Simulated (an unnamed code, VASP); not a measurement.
# Two plane-wave programs on HfN

```
Hf N
1.0
     3.16152    0.00000    0.00000
    -1.58076    2.73795    0.00000
     0.00000    0.00000    5.46450
Hf N
2 2
Direct
  0.66667 0.33333 0.75000
  0.33333 0.66667 0.25000
  0.00000 0.00000 0.00000
  0.00000 0.00000 0.50000
```

Alike in both runs: task single point; functional LDA; k mesh 8 × 8 × 4; no spin polarisation.

|  | VASP | unnamed code |
| --- | --- | --- |
| version | VASP 6.6.1 | unnamed code |
| potentials or method | VASP PAW LDA potentials, release 64 (Hf_pv, N), cutoff 520 eV | plane waves, PAW |
| occupations | methfessel-paxton of order 1, width 0.1 eV | cold, width 0.1 eV |
| valence electrons in the cell | 30 | 62 |

```tsv
	VASP	unnamed code	unnamed code less VASP
pressure (GPa)	-16.2	-15.1	+1.12
traceless stress, the component that is largest in VASP (GPa)	-0.11	-0.06	+0.052
```

LDA's correlation is that of Perdew and Zunger in VASP and of Perdew and Wang (1992) in the unnamed code. VASP's potentials hold 30 valence electrons a cell and the unnamed code's 62, so a difference there can come from the potentials and not from the codes. The unnamed code's warnings: stress scf threshold loose, structure snapped to symmetry.

Spin-orbit coupling is off throughout.
